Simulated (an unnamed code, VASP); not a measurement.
**One calculation of Br, two programs**

File INCAR:

```
SYSTEM = Br
PREC     = Accurate       ! precision mode
ENCUT    = 520            ! plane-wave cutoff, eV
EDIFF    = 1E-6           ! SCF threshold, eV
ISMEAR   = 0              ! smearing method
SIGMA    = 0.15           ! smearing width, eV
LREAL    = .FALSE.        ! projectors in reciprocal space
LASPH    = .TRUE.         ! aspherical terms in the spheres
NELM     = 100            ! most SCF steps
ALGO     = Normal         ! electronic algorithm
ISIF     = 2              ! what is computed and relaxed
LWAVE    = .FALSE.        ! write WAVECAR
LCHARG   = .FALSE.        ! write CHGCAR
GGA      = PE             ! functional
IVDW     = 12             ! dispersion correction
NBANDS   = 10             ! bands
```

Contents of KPOINTS:

```
regular mesh
0
G
  22 22 22
  0 0 0
```

File POSCAR:

```
Br
1.0
   -1.4453500000      1.4453500000      3.3826500000
    1.4453500000     -1.4453500000      3.3826500000
    1.4453500000      1.4453500000     -3.3826500000
Br
1
Direct
    0.0000000000      0.0000000000      0.0000000000
```

Input for the unnamed code:

```yaml
crystal:
  lattice:
    - [-1.44535, 1.44535, 3.38265]
    - [1.44535, -1.44535, 3.38265]
    - [1.44535, 1.44535, -3.38265]
  atoms:
    - { symbol: Br, position: [0.0, 0.0, 0.0] }
basis:
  ecutwfc: 420
kpoints:
  mp_grid: { grid: [22, 22, 22] }
hamiltonian:
  xc: pbe
  dispersion: d3bj
scf:
  occupations: { method: gaussian, width: 0.15 }
output:
  forces: true
  stress: true
  eigenvalues: true
```

Alike in both runs: task single point; functional PBE; dispersion D3(BJ); k mesh 22 × 22 × 22; occupations gaussian, width 0.15 eV; no spin polarisation.

|  | VASP | unnamed code |
| --- | --- | --- |
| version | VASP 6.6.1 | unnamed code |
| potentials or method | VASP PAW PBE potentials, release 64 (Br) | scalar-relativistic, plane waves, PAW |
| plane-wave cutoff (eV) | 520 | 420 |
| valence electrons in the cell | 7 | 7 |

```tsv
	VASP	unnamed code	unnamed code less VASP
gap on the k mesh at the Fermi level (eV)	none	none	-
pressure (GPa)	-1.3	-1.3	-0.01
traceless stress, the component that is largest in VASP (GPa)	2.41	2.42	+0.008
```

A gap of «none» marks a metal or a gap that the smearing closes.

Time and hardware:

|  | unnamed code | VASP |
| --- | --- | --- |
| wall time | 6.1 s | not given |
| run on | 1 thread | 1 core |
| processor | Intel Xeon 6975P-C (Granite Rapids) | Intel Xeon Platinum 8259CL (Skylake/Cascade Lake) |
| launch command | `dft run input.yaml --threads 1 --pin off --max-ram 2048MiB --backend cpu --events-out ev --progress --plain --runs-dir out` | `mpirun -np 1 vasp_std > vasp.out` |

Each time is that of a single run on a host shared with other jobs, which can slow it. A run may also have computed things that aren't shown. The unnamed code was a development build.
